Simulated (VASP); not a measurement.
# H2RuCl (P1) in VASP: relaxation of cell and atoms with PBE

Aim: the relaxation of cell and atoms of H2RuCl with PBE.

Program: VASP 6.6.1. These are calculated values, not measurements. Logs are shortened: lines on timing, memory, paths and dates and some standing lists are left out, and cuts for length are marked.

## Step 1: The cell of the first run

The typed cell holds 8 atoms: a = 3.140 Å, b = 4.645 Å, c = 5.581 Å, α = 88.91°, β = 87.17°, γ = 92.54°.

## Step 2: Relaxation of cell and atoms, PBE

The input, INCAR:

```
  PREC = Accurate
  ENCUT = 600
  EDIFF = 1E-6
  ISMEAR = 0
  SIGMA = 0.2
  LREAL = F
  LASPH = T
  NELM = 100
  ALGO = Normal
  ISIF = 3
  LWAVE = F
  LCHARG = F
  GGA = PE
  IBRION = 2
  NSW = 80
  EDIFFG = -0.025
```

The input, KPOINTS:

```
Automatic mesh
0
Gamma
  6 6 4
```

The input, POSCAR:

```
H2RuCl
1.0
   -3.1385729806     -0.0789569204      0.0706808824
    0.1027106713     -0.0456672540     -4.6433062515
   -0.1367573978     -5.5791674372     -0.0544317027
H Ru Cl
4 2 2
Direct
    0.4412349869      0.5297370003      0.8368192881
    1.0812142845      0.4447882121      0.2958002084
    0.0574098679      0.4536106876      0.6554118181
    0.4721838461      0.5028105192      0.1877963338
    0.4992514308      0.5045649357      0.5299395336
    0.0549442704      0.5491846349      0.9654166664
    0.4359599518     -0.0004154424      0.5172739591
   -0.0421986384      1.0157194526      0.0115421925
```

Potentials or basis: VASP PAW PBE potentials, release 64 (H, Ru_pv, Cl).

Started as:

```
cat potpaw_PBE.64/H/POTCAR potpaw_PBE.64/Ru_pv/POTCAR potpaw_PBE.64/Cl/POTCAR > POTCAR
mpirun -np 1 vasp_std > vasp.out
```

OUTCAR:

```text
PREC = Accurate
   ENCUT = 600
   EDIFF = 1E-6
   ISMEAR = 0
   LREAL = F
   LASPH = T
   NELM = 100
   ISIF = 3
   GGA = PE
   IBRION = 2
   NSW = 80
   EDIFFG = -0.025

 ion  position               nearest neighbor table
   1  0.441  0.530  0.837-   6 1.39   5 1.72   6 2.09
   2  0.081  0.445  0.296-   6 1.90   5 1.91
   3  0.057  0.454  0.655-   5 1.53   6 1.79   5 1.94
   4  0.472  0.503  0.188-   6 1.87   5 1.92
   5  0.499  0.505  0.530-   3 1.53   1 1.72   2 1.91   4 1.92   3 1.94   7 2.32   7 2.35   6 2.76
                             6 3.07
   6  0.055  0.549  0.965-   1 1.39   3 1.79   4 1.87   2 1.90   1 2.09   8 2.22   8 2.49   5 2.76
                             5 3.07
   7  0.436  1.000  0.517-   5 2.32   5 2.35
   8  0.958  0.016  0.012-   6 2.22   6 2.49

  LATTYP: Found a triclinic cell.
 ALAT       =     3.1403614978
 B/A-ratio  =     2.0818523827
 C/A-ratio  =     1.4790229131
 COS(alpha) =     0.0050540579
 COS(beta)  =     0.0443545306
 COS(gamma) =     0.5225162836

  Lattice vectors:

 A1 = (  -3.1385729806,  -0.0789569204,   0.0706808824)
 A2 = (  -3.2753303784,  -5.6581243576,   0.0162491797)
 A3 = (  -0.1027106713,   0.0456672540,   4.6433062515)

Analysis of symmetry for initial positions (statically):
=====================================================================
 Subroutine PRICEL returns:
 Original cell was already a primitive cell.

 Routine SETGRP: Setting up the symmetry group for a
 triclinic supercell.

 Subroutine GETGRP returns: Found  1 space group operations
 (whereof  1 operations were pure point group operations)
 out of a pool of  2 trial point group operations.

The static configuration has the point symmetry C_1 .

Analysis of symmetry for dynamics (positions and initial velocities):
=====================================================================
 Subroutine PRICEL returns:
 Original cell was already a primitive cell.

 Routine SETGRP: Setting up the symmetry group for a
 triclinic supercell.

 Subroutine GETGRP returns: Found  1 space group operations
 (whereof  1 operations were pure point group operations)
 out of a pool of  2 trial point group operations.

The dynamic configuration has the point symmetry C_1 .

 Subroutine INISYM returns: Found  1 space group operations
 (whereof  1 operations are pure point group operations),
 and found     1 'primitive' translations

----------------------------------------------------------------------------------------

                                     Primitive cell

  volume of cell :      81.2079

  direct lattice vectors                    reciprocal lattice vectors
    -3.138572981 -0.078956920  0.070680882    -0.318975228  0.007888364 -0.007133365
     0.102710671 -0.045667254 -4.643306252    -0.004908862  0.002222740 -0.215494229
    -0.136757398 -5.579167437 -0.054431703     0.004554349 -0.179368043  0.001864841

  length of vectors
     3.140361498  4.644666611  5.581108733     0.319152483  0.215561592  0.179435545

  position of ions in fractional coordinates (direct lattice)
     0.441234987  0.529737000  0.836819288
     0.081214284  0.444788212  0.295800208
     0.057409868  0.453610688  0.655411818
     0.472183846  0.502810519  0.187796334
     0.499251431  0.504564936  0.529939534
     0.054944270  0.549184635  0.965416666
     0.435959952  0.999584558  0.517273959
     0.957801362  0.015719453  0.011542193

  ion indices of the primitive-cell ions
   primitive index   ion index
                 1           1
                 2           2
                 3           3
                 4           4
                 5           5
                 6           6
                 7           7
                 8           8

----------------------------------------------------------------------------------------

 KPOINTS: Automatic mesh

Automatic generation of k-mesh.
 Grid dimensions read from file:
 generate k-points for:    6    6    4

 Generating k-lattice:

  Cartesian coordinates                     Fractional coordinates (reciprocal lattice)
    -0.053162538  0.001314727 -0.001188894     0.166666667 -0.000000000 -0.000000000
    -0.000818144  0.000370457 -0.035915705     0.000000000  0.166666667 -0.000000000
     0.001138587 -0.044842011  0.000466210    -0.000000000 -0.000000000  0.250000000

  Length of vectors
     0.053192081  0.035926932  0.044858886

  Shift w.r.t. Gamma in fractional coordinates (k-lattice)
     0.000000000  0.000000000  0.000000000

 Subroutine IBZKPT returns following result:
 ===========================================

 Found     76 irreducible k-points:

 Following reciprocal coordinates:
            Coordinates               Weight
  0.000000  0.000000  0.000000      1.000000
  0.166667 -0.000000 -0.000000      2.000000
  0.333333  0.000000  0.000000      2.000000
  0.500000 -0.000000 -0.000000      1.000000
 -0.000000  0.166667  0.000000      2.000000
  0.166667  0.166667 -0.000000      2.000000
[... 16 lines left out ...]
  0.333333  0.000000  0.250000      2.000000
  0.500000 -0.000000  0.250000      2.000000
 [... further k-points ...]
   k-points           NKPTS =     76   k-points in BZ     NKDIM =     76   number of bands    NBANDS=     28
   number of dos      NEDOS =    301   number of ions     NIONS =      8
   total plane-waves  NPLWV =  53760
   dimension x,y,z NGX =    28 NGY =   40 NGZ =   48
   dimension x,y,z NGXF=    56 NGYF=   80 NGZF=   96
   ions per type =               4   2   2
   NGX,Y,Z   is equivalent  to a cutoff of  14.82, 14.32, 14.30 a.u.
   NGXF,Y,Z  is equivalent  to a cutoff of  29.65, 28.63, 28.60 a.u.
 SYSTEM =  unknown system
   PREC   = accura    normal or accurate (medium, high low for compatibility)
   ISTART =      0    job   : 0-new  1-cont  2-samecut
   ICHARG =      2    charge: 1-file 2-atom 10-const
   ISPIN  =      1    spin polarized calculation?
   LNONCOLLINEAR =      F non collinear calculations
   LSORBIT =      F    spin-orbit coupling
   LASPH  =      T    aspherical Exc in radial PAW
   ENCUT  =  600.0 eV  44.10 Ry    6.64 a.u.   6.27  9.28 11.15*2*pi/ulx,y,z
   NELM   =    100;   NELMIN=  2; NELMDL= -5     # of ELM steps
   EDIFF  = 0.1E-05   stopping-criterion for ELM
   LREAL  =      F    real-space projection
   EDIFFG = -.3E-01   stopping-criterion for IOM
   NSW    =     80    number of steps for IOM
   IBRION =      2    ionic relax: 0-MD 1-quasi-New 2-CG
   NFREE  =      1    steps in history (QN), initial steepest desc. (CG)
   ISIF   =      3    stress and relaxation
   ISYM   =      2    0-nonsym 1-usesym 2-fastsym
   POTIM  = 0.5000    time-step for ionic-motion
   TEBEG  =    0.0;   TEEND  =   0.0 temperature during run
   PSTRESS=    0.0 pullay stress
   NELECT =      46.0000    total number of electrons
   NUPDOWN=      -1.0000    fix difference up-down
   EMIN   =  10.00;   EMAX   =-10.00  energy-range for DOS
   EFERMI =   0.00;   METHOD = LEGACY
   ISMEAR =     0;   SIGMA  =   0.20  broadening in eV -4-tet -1-fermi 0-gaus
   EFERMI_NEDOS =   21; number of points for ismear=-14 and -15
   IALGO  =     38    algorithm
   IMIX   =      4    mixing-type and parameters
     AMIX     =   0.40;   BMIX     =  1.00
     AMIX_MAG =   1.60;   BMIX_MAG =  1.00
  volume/ion in A,a.u.               =      10.15        68.50
  Fermi-wavevector in a.u.,A,eV,Ry     =   1.354549  2.559727 24.964013  1.834803
  Thomas-Fermi vector in A             =   2.481711
   LORBIT       =      0    0 simple, 1 ext, 2 COOP (PROOUT), +10 PAW based schemes
   GGA     = PE    functional components
   LHFCALC =     F    Hartree Fock is set to
   AEXX    =    0.0000 exact exchange contribution
   IVDW    =     0    specifies the selected vdW correction
   LEPSILON=     F    determine dielectric tensor
   LRPA    =     F    only Hartree local field effects (RPA)
 conjugate gradient relaxation of ions
 non-spin polarized calculation
 Gauss-broadening in eV      SIGMA  =   0.20
  energy-cutoff  :      600.00
  volume of cell :       81.21
 maximum number of plane-waves:      2728
 NGX is ok and might be reduce to    28
   NGX = 13   NGY = 19   NGZ = 23

--------------------------------------- Ionic step        1  -------------------------------------------

 number of electron      45.9999996 magnetization

 Free energy of the ion-electron system (eV)
  ---------------------------------------------------
  ext. energy  EPLUGINS =         0.00000000
  ---------------------------------------------------
  free energy    TOTEN  =       -32.79852173 eV

  energy without entropy =      -32.70482951  energy(sigma->0) =      -32.75167562

------------------------ aborting loop because EDIFF is reached ----------------------------------------

  FORCE on cell =-STRESS in cart. coord.  units (eV):
  Direction    XX          YY          ZZ          XY          YZ          ZX
  --------------------------------------------------------------------------------------
  -------------------------------------------------------------------------------------
  Total       10.8736933      6.8143931      2.3658710     -6.5299069      0.3823183      0.3488589
  in kB      214.5307590    134.4434575     46.6770666   -128.8307332      7.5428868      6.8827544
  external PRESSURE =     131.8837611 kB  Pullay stress =       0.0000000 kB
[... 107 lines left out ...]
  FREE ENERGIE OF THE ION-ELECTRON SYSTEM (eV)
  ---------------------------------------------------
  free  energy   TOTEN  =       -34.3466721070 eV

  energy  without entropy=      -34.2349678706  energy(sigma->0) =      -34.29081999

[... ionic steps 4 to 32 ...]

--------------------------------------- Ionic step       33  -------------------------------------------

 number of electron      45.9999999 magnetization

------------------------ aborting loop because EDIFF is reached ----------------------------------------
[... 79 lines left out ...]
--------------------------------------- Ionic step       35  -------------------------------------------

 number of electron      45.9999999 magnetization

 Free energy of the ion-electron system (eV)
  ---------------------------------------------------
  ext. energy  EPLUGINS =         0.00000000
  ---------------------------------------------------
  free energy    TOTEN  =       -34.71368159 eV

  energy without entropy =      -34.62503937  energy(sigma->0) =      -34.66936048

 E-fermi :   5.9853     XC(G=0): -11.0492

 val. band max:        5.9784591194   @ k =   0.1667   0.3333   0.2500
 cond. band min:       5.9930199232   @ k =   0.1667   0.5000   0.2500
 fundamental gap:      0.0145608039
 Fermi energy:         5.9853094320

 k-point     1 :       0.0000    0.0000    0.0000
  band No.  band energies     occupation
      1     -36.7323      2.00000
      2     -36.7019      2.00000
      3     -36.6413      2.00000
      4     -36.6157      2.00000
      5     -36.5797      2.00000
      6     -36.5471      2.00000
[... 733 lines left out ...]
     27      10.0951      0.00000
     28      10.4701      0.00000

 [... further k-points ...]

------------------------ aborting loop because EDIFF is reached ----------------------------------------

  FORCE on cell =-STRESS in cart. coord.  units (eV):
  Direction    XX          YY          ZZ          XY          YZ          ZX
  --------------------------------------------------------------------------------------
  -------------------------------------------------------------------------------------
  Total        0.0022133      0.0194017      0.0189142     -0.0382448      0.0119899      0.0196399
  in kB        0.0424925      0.3724880      0.3631286     -0.7342521      0.2301907      0.3770611
  external PRESSURE =       0.2593697 kB  Pullay stress =       0.0000000 kB
[... 23 lines left out ...]
  FREE ENERGIE OF THE ION-ELECTRON SYSTEM (eV)
  ---------------------------------------------------
  free  energy   TOTEN  =       -34.7136815940 eV

  energy  without entropy=      -34.6250393733  energy(sigma->0) =      -34.66936048

 reached required accuracy - stopping structural energy minimisation
```

Run time: 48 min. Hardware: 1 thread of Intel Xeon 6975P-C (Granite Rapids), shared host; peak memory 0.35 GiB.

What came out:

- Free energy: -34.7137 eV
- Relaxed volume: 10.43 Å³/atom
- Relaxed cell: a = 3.181 Å, b = 4.650 Å, c = 5.642 Å, α = 89.95°, β = 91.00°, γ = 90.15°
- Space group after relaxing (to 0.1 Å): P1 (No. 1)
- Energy gained by relaxing: 239.4 meV/atom
- Ionic steps: 35
- Pressure after relaxing: 0.0 GPa
- Largest force after relaxing: 0.022 eV/Å
- Band gap on the k mesh: zero (bands 23 and 24 overlap by 1.23 eV)

Forces on the atoms (eV/Å):
```
H   -0.010  0.001 -0.008
H   -0.012  0.009  0.002
H    0.002  0.020 -0.008
H    0.012 -0.003  0.003
Ru   0.020 -0.005  0.008
Ru   0.002 -0.013  0.004
Cl  -0.012 -0.007 -0.006
Cl  -0.002 -0.002  0.005
```

Stress tensor (GPa, compression positive):
```
 0.00 -0.07  0.04
-0.07  0.04  0.02
 0.04  0.02  0.04
```

Step by step:
```csv
step,energy change (eV),largest force (eV/Å),pressure (GPa),volume (Å³)
1,0.0000,7.4314,13.19,81.21
2,-1.3897,0.7800,-6.79,91.25
3,-1.5482,1.2313,-2.98,86.85
4,-1.5492,1.0973,-3.69,87.39
5,-1.5499,1.1574,-3.36,87.15
6,-1.6775,0.5980,-0.86,84.79
7,-1.6958,0.8992,0.87,83.56
8,-1.7792,0.5452,1.08,82.95
9,-1.8175,0.4278,1.89,82.15
10,-1.8723,0.2791,-0.16,83.58
11,-1.8762,0.2953,-0.76,84.08
12,-1.8943,0.1470,0.03,83.56
13,-1.8954,0.2304,0.29,83.40
14,-1.9056,0.1223,0.17,83.42
15,-1.9059,0.1212,0.16,83.43
16,-1.9087,0.0635,-0.14,83.62
17,-1.9091,0.0803,-0.27,83.72
18,-1.9103,0.0621,0.11,83.47
19,-1.9103,0.0627,0.13,83.46
20,-1.9112,0.0447,0.02,83.51
21,-1.9113,0.0655,-0.04,83.54
22,-1.9120,0.0455,0.00,83.53
23,-1.9121,0.0593,-0.02,83.52
24,-1.9126,0.0308,0.04,83.48
25,-1.9126,0.0318,0.03,83.48
26,-1.9130,0.0300,-0.02,83.50
27,-1.9133,0.0315,-0.09,83.53
28,-1.9135,0.0301,-0.04,83.50
29,-1.9139,0.0383,0.08,83.44
30,-1.9140,0.0437,0.11,83.42
31,-1.9142,0.0296,0.04,83.47
32,-1.9144,0.0549,-0.11,83.58
33,-1.9147,0.0408,-0.10,83.57
34,-1.9149,0.0289,-0.06,83.52
35,-1.9152,0.0223,0.03,83.45
```

Final structure:
```
CELL_PARAMETERS angstrom
-3.18115 0.02793 0.00441
0.00575 -0.00317 -4.65035
0.04869 -5.64160 -0.00112
ATOMIC_POSITIONS crystal
H 0.49897 0.53949 0.82152
H 0.01693 0.47177 0.32486
H 0.01554 0.45276 0.66760
H 0.51051 0.53133 0.16561
Ru 0.54562 0.49807 0.48778
Ru 0.99559 0.50464 0.98284
Cl 0.45009 0.99692 0.51988
Cl 0.96675 0.00501 0.02990
```

Levels at points of the mesh, in eV from the Fermi level:
| k point | band 20 | band 21 | band 22 | band 23 | band 24 | band 25 | band 26 | band 27 |
| --- | --- | --- | --- | --- | --- | --- | --- | --- |
| (0.00, 0.00, 0.00) | -1.39 | -1.00 | -0.76 | -0.64 | -0.51 | -0.21 | 0.46 | 2.47 |
| (0.50, 0.00, 0.00) | -1.96 | -1.31 | -1.20 | -0.30 | -0.15 | 0.85 | 0.94 | 4.29 |
| (0.00, 0.50, 0.00) | -1.04 | -0.47 | 0.11 | 0.40 | 0.64 | 1.20 | 2.49 | 4.14 |
| (0.50, 0.50, 0.00) | -0.58 | -0.13 | -0.03 | 0.39 | 0.46 | 1.76 | 2.10 | 3.90 |
| (0.00, 0.00, 0.50) | -1.46 | -1.34 | -1.19 | -0.95 | -0.63 | 0.25 | 0.45 | 4.53 |
| (0.50, 0.00, 0.50) | -1.87 | -1.09 | -0.88 | -0.29 | -0.23 | -0.19 | -0.06 | 4.08 |
| (0.00, 0.50, 0.50) | -1.34 | -0.32 | -0.24 | 0.23 | 0.50 | 3.45 | 3.63 | 4.71 |
| (0.50, 0.50, 0.50) | -0.73 | -0.24 | -0.19 | -0.06 | 0.32 | 1.19 | 1.38 | 5.85 |
